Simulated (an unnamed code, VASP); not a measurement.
**One calculation of Hf, two programs**

```xyz
4
Lattice="4.9108 0.0000 0.0000 -2.4554 4.2529 0.0000 0.0000 0.0000 4.8721" Properties=species:S:1:pos:R:3 pbc="T T T"
Hf    0.0000    0.0000    1.2180
Hf    0.0000    0.0000    3.6541
Hf    0.0000    2.8353    3.6541
Hf    2.4554    1.4176    1.2180
```

Alike in both runs: functional PBEsol; k mesh 12 × 12 × 10; occupations gaussian, width 0.1 eV; no spin polarisation.

The unnamed code relaxed the structure, and its values are those at the end. VASP's run is a single point on that final structure, the one shown.

```csv
,VASP,unnamed code
version,VASP 6.6.1,unnamed code
potentials or method,"VASP PAW PBE potentials, release 64 (Hf_pv)","scalar-relativistic, plane waves, PAW"
plane-wave cutoff (eV),520,420
valence electrons in the cell,40,104
```

The unnamed code gave:

* gap on the k mesh at the Fermi level (eV): none
* pressure (GPa): 0.0

Question: Which values does VASP return?

Answer: gap on the k mesh at the Fermi level (eV): none; pressure (GPa): -0.4.

VASP's potentials were made for PBE, not for PBEsol. A gap of «none» marks a metal or a gap that the smearing closes. VASP's potentials hold 40 valence electrons a cell and the unnamed code's 104, so a difference there can come from the potentials and not from the codes.

Neither program's run includes spin-orbit coupling.
